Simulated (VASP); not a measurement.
# InSe (P6_3/mmc) in VASP: further runs

The runs below take InSe through single point, with PBE.

Everything below comes from runs of VASP 6.6.1. Logs are shortened: lines on timing, memory, paths and dates and some standing lists are left out, and cuts for length are marked.

### 1 The cell of the first run

The structure is hexagonal, space group P6_3/mmc (No. 194). The conventional cell has a = 4.067 Å, b = 4.067 Å, c = 17.495 Å, α = 90.00°, β = 90.00°, γ = 120.00°. In (site symmetry 3m) has 3 Se at 2.67 Å and 1 In at 2.82 Å within 3.5 Å. Se (site symmetry 3m) has 3 In at 2.67 Å within 3.5 Å.

### 2 Single point, PBE (31.32 Å³/atom)

INCAR reads:

```
SYSTEM = InSe
  PREC = Accurate
  ENCUT = 520
  EDIFF = 1E-7
  ISMEAR = 0
  SIGMA = 0.02
  LREAL = .False.
  LASPH = .True.
  NELM = 80
  ALGO = Normal
  ISIF = 2
  LWAVE = .False.
  LCHARG = .False.
  GGA = PE
  NBANDS = 48
```

KPOINTS reads:

```
Automatic mesh
0
Gamma
  12 12 2
  0 0 0
```

POSCAR reads:

```
InSe
1.0
    4.0666352165      0.0000000000      0.0000000000
   -2.0333176082      3.5218094054      0.0000000000
    0.0000000000      0.0000000000     17.4950043661
In Se
4 4
Direct
    0.3333333333      0.6666666667      0.1695035454
    0.6666666667      0.3333333333      0.6695035454
    0.3333333333      0.6666666667      0.3304964546
    0.6666666667      0.3333333333      0.8304964546
    0.3333333333      0.6666666667      0.5963876408
    0.6666666667      0.3333333333      0.0963876408
    0.3333333333      0.6666666667      0.9036123592
    0.6666666667      0.3333333333      0.4036123592
```

Potentials or basis: VASP PAW PBE potentials, release 64 (In_d, Se).

Command:

```bash
$ cat potpaw_PBE.64/In_d/POTCAR potpaw_PBE.64/Se/POTCAR > POTCAR
$ mpirun -np 1 vasp_std > vasp.out
```

OUTCAR:

```text
SYSTEM = InSe
   PREC = Accurate
   ENCUT = 520
   EDIFF = 1E-7
   ISMEAR = 0
   LREAL = .False.
   LASPH = .True.
   NELM = 80
   ISIF = 2
   GGA = PE

 ion  position               nearest neighbor table
   1  0.333  0.667  0.170-   6 2.67   6 2.67   6 2.67   3 2.82
   2  0.667  0.333  0.670-   5 2.67   5 2.67   5 2.67   4 2.82
   3  0.333  0.667  0.330-   8 2.67   8 2.67   8 2.67   1 2.82
   4  0.667  0.333  0.830-   7 2.67   7 2.67   7 2.67   2 2.82
   5  0.333  0.667  0.596-   2 2.67   2 2.67   2 2.67
   6  0.667  0.333  0.096-   1 2.67   1 2.67   1 2.67
   7  0.333  0.667  0.904-   4 2.67   4 2.67   4 2.67
   8  0.667  0.333  0.404-   3 2.67   3 2.67   3 2.67

  LATTYP: Found a hexagonal cell.
 ALAT       =     4.0666352165
 C/A-ratio  =     4.3020835248

  Lattice vectors:

 A1 = (   4.0666352165,   0.0000000000,   0.0000000000)
 A2 = (  -2.0333176082,   3.5218094054,   0.0000000000)
 A3 = (   0.0000000000,   0.0000000000,  17.4950043661)

Analysis of symmetry for initial positions (statically):
=====================================================================
 Subroutine PRICEL returns:
 Original cell was already a primitive cell.

 Routine SETGRP: Setting up the symmetry group for a
 hexagonal supercell.

 Subroutine GETGRP returns: Found 24 space group operations
 (whereof 12 operations were pure point group operations)
 out of a pool of 24 trial point group operations.

The static configuration has the point symmetry D_3d.
 The point group associated with its full space group is D_6h.

Analysis of symmetry for dynamics (positions and initial velocities):
=====================================================================
 Subroutine PRICEL returns:
 Original cell was already a primitive cell.

 Routine SETGRP: Setting up the symmetry group for a
 hexagonal supercell.

 Subroutine GETGRP returns: Found 24 space group operations
 (whereof 12 operations were pure point group operations)
 out of a pool of 24 trial point group operations.

The dynamic configuration has the point symmetry D_3d.
 The point group associated with its full space group is D_6h.

 Subroutine INISYM returns: Found 24 space group operations
 (whereof 12 operations are pure point group operations),
 and found     1 'primitive' translations

----------------------------------------------------------------------------------------

                                     Primitive cell

  volume of cell :     250.5620

  direct lattice vectors                    reciprocal lattice vectors
     4.066635216  0.000000000  0.000000000     0.245903541  0.141972476  0.000000000
    -2.033317608  3.521809405  0.000000000     0.000000000  0.283944951  0.000000000
     0.000000000  0.000000000 17.495004366     0.000000000  0.000000000  0.057159174

  length of vectors
     4.066635216  4.066635216 17.495004366     0.283944951  0.283944951  0.057159174

  position of ions in fractional coordinates (direct lattice)
     0.333333333  0.666666667  0.169503545
     0.666666667  0.333333333  0.669503545
     0.333333333  0.666666667  0.330496455
     0.666666667  0.333333333  0.830496455
     0.333333333  0.666666667  0.596387641
     0.666666667  0.333333333  0.096387641
     0.333333333  0.666666667  0.903612359
     0.666666667  0.333333333  0.403612359

  ion indices of the primitive-cell ions
   primitive index   ion index
                 1           1
                 2           2
                 3           3
                 4           4
                 5           5
                 6           6
                 7           7
                 8           8

----------------------------------------------------------------------------------------

 KPOINTS: Automatic mesh

Automatic generation of k-mesh.
 Grid dimensions read from file:
 generate k-points for:   12   12    2

 Generating k-lattice:

  Cartesian coordinates                     Fractional coordinates (reciprocal lattice)
     0.020491962  0.011831040  0.000000000     0.083333333  0.000000000  0.000000000
     0.000000000  0.023662079  0.000000000     0.000000000  0.083333333  0.000000000
     0.000000000  0.000000000  0.028579587     0.000000000  0.000000000  0.500000000

  Length of vectors
     0.023662079  0.023662079  0.028579587

  Shift w.r.t. Gamma in fractional coordinates (k-lattice)
     0.000000000  0.000000000  0.000000000

 Subroutine IBZKPT returns following result:
 ===========================================

 Found     38 irreducible k-points:

 Following reciprocal coordinates:
            Coordinates               Weight
  0.000000  0.000000  0.000000      1.000000
  0.083333 -0.000000  0.000000      6.000000
  0.166667  0.000000  0.000000      6.000000
  0.250000  0.000000  0.000000      6.000000
  0.333333 -0.000000  0.000000      6.000000
  0.416667 -0.000000  0.000000      6.000000
[... 16 lines left out ...]
  0.250000  0.000000  0.500000      6.000000
  0.333333 -0.000000  0.500000      6.000000
 [... further k-points ...]
   k-points           NKPTS =     38   k-points in BZ     NKDIM =     38   number of bands    NBANDS=     48
   number of dos      NEDOS =    301   number of ions     NIONS =      8
   total plane-waves  NPLWV = 126000
   dimension x,y,z NGX =    30 NGY =   30 NGZ =  140
   dimension x,y,z NGXF=    60 NGYF=   60 NGZF=  280
   ions per type =               4   4
   NGX,Y,Z   is equivalent  to a cutoff of  12.26, 12.26, 13.30 a.u.
   NGXF,Y,Z  is equivalent  to a cutoff of  24.53, 24.53, 26.61 a.u.
 SYSTEM =  InSe
   PREC   = accura    normal or accurate (medium, high low for compatibility)
   ISTART =      0    job   : 0-new  1-cont  2-samecut
   ICHARG =      2    charge: 1-file 2-atom 10-const
   ISPIN  =      1    spin polarized calculation?
   LNONCOLLINEAR =      F non collinear calculations
   LSORBIT =      F    spin-orbit coupling
   LASPH  =      T    aspherical Exc in radial PAW
   ENCUT  =  520.0 eV  38.22 Ry    6.18 a.u.   7.56  7.56 32.53*2*pi/ulx,y,z
   NELM   =     80;   NELMIN=  2; NELMDL= -5     # of ELM steps
   EDIFF  = 0.1E-06   stopping-criterion for ELM
   LREAL  =      F    real-space projection
   EDIFFG = 0.1E-05   stopping-criterion for IOM
   NSW    =      0    number of steps for IOM
   IBRION =     -1    ionic relax: 0-MD 1-quasi-New 2-CG
   NFREE  =      0    steps in history (QN), initial steepest desc. (CG)
   ISIF   =      2    stress and relaxation
   ISYM   =      2    0-nonsym 1-usesym 2-fastsym
   POTIM  = 0.5000    time-step for ionic-motion
   TEBEG  =    0.0;   TEEND  =   0.0 temperature during run
   PSTRESS=    0.0 pullay stress
   NELECT =      76.0000    total number of electrons
   NUPDOWN=      -1.0000    fix difference up-down
   EMIN   =  10.00;   EMAX   =-10.00  energy-range for DOS
   EFERMI =   0.00;   METHOD = LEGACY
   ISMEAR =     0;   SIGMA  =   0.02  broadening in eV -4-tet -1-fermi 0-gaus
   EFERMI_NEDOS =   21; number of points for ismear=-14 and -15
   IALGO  =     38    algorithm
   IMIX   =      4    mixing-type and parameters
     AMIX     =   0.40;   BMIX     =  1.00
     AMIX_MAG =   1.60;   BMIX_MAG =  1.00
  volume/ion in A,a.u.               =      31.32       211.36
  Fermi-wavevector in a.u.,A,eV,Ry     =   1.099953  2.078611 16.461657  1.209898
  Thomas-Fermi vector in A             =   2.236357
   LORBIT       =      0    0 simple, 1 ext, 2 COOP (PROOUT), +10 PAW based schemes
   GGA     = PE    functional components
   LHFCALC =     F    Hartree Fock is set to
   AEXX    =    0.0000 exact exchange contribution
   IVDW    =     0    specifies the selected vdW correction
   LEPSILON=     F    determine dielectric tensor
   LRPA    =     F    only Hartree local field effects (RPA)
 non-spin polarized calculation
 Gauss-broadening in eV      SIGMA  =   0.02
  energy-cutoff  :      520.00
  volume of cell :      250.56
 maximum number of plane-waves:      6791
   NGX = 15   NGY = 15   NGZ = 65

 number of electron      75.9999991 magnetization

 Free energy of the ion-electron system (eV)
  ---------------------------------------------------
  ext. energy  EPLUGINS =         0.00000000
  ---------------------------------------------------
  free energy    TOTEN  =       -28.42465756 eV

  energy without entropy =      -28.42465756  energy(sigma->0) =      -28.42465756

 E-fermi :   3.4401     XC(G=0):  -8.5600

 val. band max:        3.3397877057   @ k =   0.0000   0.0000   0.0000
 cond. band min:       3.8102771694   @ k =   0.0000   0.0000   0.0000
 fundamental gap:      0.4704894637
 Fermi energy:         3.4400721029

 k-point     1 :       0.0000    0.0000    0.0000
  band No.  band energies     occupation
      1     -11.2766      2.00000
      2     -11.2763      2.00000
      3     -11.1027      2.00000
      4     -11.1027      2.00000
      5     -11.1025      2.00000
      6     -11.1025      2.00000
[... 40 lines left out ...]
     47       8.7474      0.00000
     48       8.8536      0.00000

 k-point     2 :       0.0833   -0.0000    0.0000
  band No.  band energies     occupation
      1     -11.2762      2.00000
      2     -11.2760      2.00000
      3     -11.1246      2.00000
      4     -11.1232      2.00000
      5     -11.1016      2.00000
      6     -11.1014      2.00000
[... 40 lines left out ...]
     47       8.4913      0.00000
     48       8.7587      0.00000

 k-point     3 :       0.1667    0.0000    0.0000
  band No.  band energies     occupation
      1     -11.2786      2.00000
      2     -11.2785      2.00000
      3     -11.1739      2.00000
      4     -11.1699      2.00000
      5     -11.1113      2.00000
      6     -11.1069      2.00000
[... 40 lines left out ...]
     47       7.9077      0.00000
     48       8.2492      0.00000

 k-point     4 :       0.2500    0.0000    0.0000
  band No.  band energies     occupation
      1     -11.2988      2.00000
      2     -11.2969      2.00000
      3     -11.2120      2.00000
      4     -11.2085      2.00000
      5     -11.1789      2.00000
      6     -11.1732      2.00000
[... 958 lines left out ...]
     47       8.0667      0.00000
     48       8.0667      0.00000

 k-point    23 :       0.2500    0.0000    0.5000
  band No.  band energies     occupation
      1     -11.2978      2.00000
      2     -11.2978      2.00000
      3     -11.2105      2.00000
      4     -11.2105      2.00000
      5     -11.1758      2.00000
      6     -11.1758      2.00000
[... 40 lines left out ...]
     47       7.9900      0.00000
     48       7.9900      0.00000

 k-point    24 :       0.3333   -0.0000    0.5000
  band No.  band energies     occupation
      1     -11.3363      2.00000
      2     -11.3363      2.00000
      3     -11.2328      2.00000
      4     -11.2328      2.00000
      5     -11.2205      2.00000
      6     -11.2205      2.00000
[... 40 lines left out ...]
     47       7.9878      0.00000
     48       7.9878      0.00000

 [... further k-points ...]

------------------------ aborting loop because EDIFF is reached ----------------------------------------

  FORCE on cell =-STRESS in cart. coord.  units (eV):
  Direction    XX          YY          ZZ          XY          YZ          ZX
  --------------------------------------------------------------------------------------
  -------------------------------------------------------------------------------------
  Total        0.9563712      0.9563712      0.8525836      0.0000000      0.0000000      0.0000000
  in kB        6.1153590      6.1153590      5.4517064      0.0000000      0.0000000      0.0000000
  external PRESSURE =       5.8941415 kB  Pullay stress =       0.0000000 kB

 VOLUME and BASIS-vectors are now :
 -----------------------------------------------------------------------------
  energy-cutoff  :      520.00
  volume of cell :      250.56
      direct lattice vectors                 reciprocal lattice vectors
     4.066635216  0.000000000  0.000000000     0.245903541  0.141972476  0.000000000
    -2.033317608  3.521809405  0.000000000     0.000000000  0.283944951  0.000000000
     0.000000000  0.000000000 17.495004366     0.000000000  0.000000000  0.057159174

 POSITION                                       TOTAL-FORCE (eV/Angst)
 -----------------------------------------------------------------------------------
     -0.00000      2.34787      2.96547        -0.000000      0.000000      0.012728
      2.03332      1.17394     11.71297         0.000000     -0.000000      0.012728
     -0.00000      2.34787      5.78204        -0.000000      0.000000     -0.012728
      2.03332      1.17394     14.52954         0.000000     -0.000000     -0.012728
     -0.00000      2.34787     10.43380        -0.000000      0.000000     -0.008452
      2.03332      1.17394      1.68630         0.000000     -0.000000     -0.008452
     -0.00000      2.34787     15.80870         0.000000      0.000000      0.008452
      2.03332      1.17394      7.06120         0.000000     -0.000000      0.008452
 -----------------------------------------------------------------------------------
    total drift:                                0.000000     -0.000000      0.000000

  FREE ENERGIE OF THE ION-ELECTRON SYSTEM (eV)
  ---------------------------------------------------
  free  energy   TOTEN  =       -28.4246575585 eV

  energy  without entropy=      -28.4246575585  energy(sigma->0) =      -28.42465756
```

Wall time 23 min (1 thread of Intel Xeon 8481C, shared host); peak memory 0.56 GiB.

What came out:

- Free energy: -28.4247 eV
- Pressure: 0.6 GPa
- Largest force: 0.013 eV/Å
- Band gap on the k mesh: 0.47 eV

Forces in eV/Å, atoms in the order of the input:
```
In   0.000  0.000  0.013
In   0.000  0.000  0.013
In   0.000  0.000 -0.013
In   0.000  0.000 -0.013
Se   0.000  0.000 -0.008
Se   0.000  0.000 -0.008
Se   0.000  0.000  0.008
Se   0.000  0.000  0.008
```

Levels at points of the mesh, in eV from the valence-band top:
| k point | band 35 | band 36 | band 37 | band 38 | band 39 | band 40 | band 41 | band 42 |
| --- | --- | --- | --- | --- | --- | --- | --- | --- |
| (0.00, 0.00, 0.00) | -1.09 | -1.02 | -1.02 | 0.00 | 0.47 | 1.53 | 2.13 | 2.14 |
| (0.50, 0.00, 0.00) | -1.94 | -1.90 | -1.74 | -1.28 | 1.33 | 1.45 | 1.91 | 1.96 |
| (0.00, 0.00, 0.50) | -1.05 | -1.05 | -0.73 | -0.73 | 1.13 | 1.13 | 2.14 | 2.14 |
| (0.50, 0.00, 0.50) | -1.95 | -1.95 | -1.51 | -1.51 | 1.59 | 1.59 | 1.70 | 1.70 |

Caveat: spin-orbit coupling is left out, which moves the levels of the heavy elements; this functional lacks dispersion, which binds layers or chains, so the pressure and a relaxed spacing across them are unreliable. A k mesh can miss the band edges.

### 3 Single point, PBE (32.32 Å³/atom)

This run uses another cell than the first one, of 32.32 Å³/atom.

INCAR reads:

```
SYSTEM = InSe
  ALGO = Normal
  EDIFF = 1E-6
  ENCUT = 520
  GGA = PE
  ISIF = 2
  ISMEAR = 0
  LASPH = .TRUE.
  LCHARG = .TRUE.
  LELF = .TRUE.
  LREAL = .FALSE.
  LVHAR = .TRUE.
  LWAVE = .FALSE.
  NBANDS = 48
  NELM = 100
  PREC = Accurate
  SIGMA = 0.02
```

KPOINTS reads:

```
k-points
0
G
  12 12 2
  0 0 0
```

POSCAR reads:

```
InSe
1.0
    4.0768998811      0.0000000000      0.0000000000
   -2.0384499405      3.5306988658      0.0000000000
    0.0000000000      0.0000000000     17.9625618974
In Se
4 4
Direct
    0.3333333333      0.6666666667      0.1714289675
    0.6666666667      0.3333333333      0.6714289675
    0.3333333333      0.6666666667      0.3285710325
    0.6666666667      0.3333333333      0.8285710325
    0.3333333333      0.6666666667      0.6003162667
    0.6666666667      0.3333333333      0.1003162667
    0.3333333333      0.6666666667      0.8996837333
    0.6666666667      0.3333333333      0.3996837333
```

Potentials or basis: VASP PAW PBE potentials, release 64 (In_d, Se).

Command:

```bash
$ cat potpaw_PBE.64/In_d/POTCAR potpaw_PBE.64/Se/POTCAR > POTCAR
$ mpirun -np 1 vasp_std > vasp.out
```

It took 14 min on 1 thread of Intel Xeon (Emerald Rapids), shared host; peak memory 0.57 GiB.

It converged, with:

```
Free energy            : -28.4439 eV
Pressure               : 0.3 GPa
Largest force          : 0.011 eV/Å
Band gap on the k mesh : 0.59 eV
```

Forces on the atoms (eV/Å):
```
In   0.000  0.000  0.011
In   0.000  0.000  0.011
In   0.000  0.000 -0.011
In   0.000  0.000 -0.011
Se   0.000  0.000 -0.007
Se   0.000  0.000 -0.007
Se   0.000  0.000  0.007
Se   0.000  0.000  0.007
```

Stress tensor (GPa, compression positive):
```
0.28 0.00 0.00
0.00 0.28 0.00
0.00 0.00 0.20
```

Levels at points of the mesh, in eV from the valence-band top:
| k point | band 35 | band 36 | band 37 | band 38 | band 39 | band 40 | band 41 | band 42 |
| --- | --- | --- | --- | --- | --- | --- | --- | --- |
| (0.00, 0.00, 0.00) | -1.01 | -0.94 | -0.94 | 0.00 | 0.59 | 1.48 | 2.18 | 2.21 |
| (0.50, 0.00, 0.00) | -1.86 | -1.82 | -1.56 | -1.23 | 1.48 | 1.60 | 1.94 | 2.00 |
| (0.00, 0.00, 0.50) | -0.96 | -0.96 | -0.60 | -0.60 | 1.14 | 1.14 | 2.20 | 2.20 |
| (0.50, 0.00, 0.50) | -1.86 | -1.86 | -1.39 | -1.39 | 1.69 | 1.69 | 1.80 | 1.80 |

Caveat: spin-orbit coupling is left out, which moves the levels of the heavy elements; this functional lacks dispersion, which binds layers or chains, so the pressure and a relaxed spacing across them are unreliable.
